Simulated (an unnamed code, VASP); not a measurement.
**C in VASP and in the unnamed code**

File INCAR:

```
SYSTEM = C
  ALGO = Normal
  EDIFF = 1E-6
  ENCUT = 520
  ISIF = 2
  ISMEAR = -1
  LASPH = .True.
  LCHARG = .False.
  LREAL = .False.
  LWAVE = .False.
  NBANDS = 21
  NELM = 80
  PREC = Accurate
  SIGMA = 0.02
```

Contents of KPOINTS:

```
k-points
0
Gamma
  14 14 5
  0 0 0
```

Contents of POSCAR:

```
C
1.0
    0.0000000000      1.7658745511     -1.7658745511
   -1.7658745511      0.0000000000      1.7658745511
    3.5317491022      3.5317491022      3.5317491022
C
6
Direct
    0.3333333330      0.6666666670      0.2083333330
    0.6666666670      0.3333333330      0.5416666670
    0.0000000000      0.0000000000      0.8750000000
    0.0000000000      0.0000000000      0.1250000000
    0.3333333330      0.6666666670      0.4583333330
    0.6666666670      0.3333333330      0.7916666670
```

Input for the unnamed code:

```yaml
crystal:
  lattice:
    - [0.0, 1.7658745511, -1.7658745511]
    - [-1.7658745511, 0.0, 1.7658745511]
    - [3.5317491022, 3.5317491022, 3.5317491022]
  atoms:
    - { symbol: C, position: [0.333333333, 0.666666667, 0.208333333] }
    - { symbol: C, position: [0.666666667, 0.333333333, 0.541666667] }
    - { symbol: C, position: [0.0, 0.0, 0.875] }
    - { symbol: C, position: [0.0, 0.0, 0.125] }
    - { symbol: C, position: [0.333333333, 0.666666667, 0.458333333] }
    - { symbol: C, position: [0.666666667, 0.333333333, 0.791666667] }
kpoints:
  mp_grid: { grid: [14, 14, 5] }
scf:
  occupations: { method: fermi_dirac, width: 0.02 }
hamiltonian:
  xc: lda
  pseudopotentials: { kind: all_electron, lapw: { basis_error: 0.001 } }
output:
  forces: true
  stress: true
  eigenvalues: true
```

Alike in both runs: task single point; functional LDA; k mesh 14 × 14 × 5; occupations fermi-dirac, width 0.02 eV; no spin polarisation.

|  | VASP | unnamed code |
| --- | --- | --- |
| version | VASP 6.6.1 | unnamed code |
| potentials or method | VASP PAW LDA potentials, release 64 (C), cutoff 520 eV | all-electron LAPW, scalar-relativistic |

The unnamed code gave:

| Item | Value |
| --- | --- |
| gap on the k mesh at the Fermi level (eV) | 4.24 |
| pressure (GPa) | 0.1 |

Q: Which values does VASP return?

A: gap on the k mesh at the Fermi level (eV): 4.24; pressure (GPa): 1.6.

LDA's correlation is that of Perdew and Zunger in VASP and of Perdew and Wang (1992) in the unnamed code. The unnamed code ran all-electron here, and VASP with PAW potentials.

How long it took:

- unnamed code: 11 s of wall time on 2 threads of an Intel Xeon Platinum 8488C (Sapphire Rapids), started by `dft run input.yaml --threads 2 --pin off --max-ram 4096MiB --backend cpu --events-out ev --progress --plain --runs-dir out`.

Each time is that of a single run on a shared host, so it is rough. A run may also have computed things that aren't shown. The unnamed code was a development build.
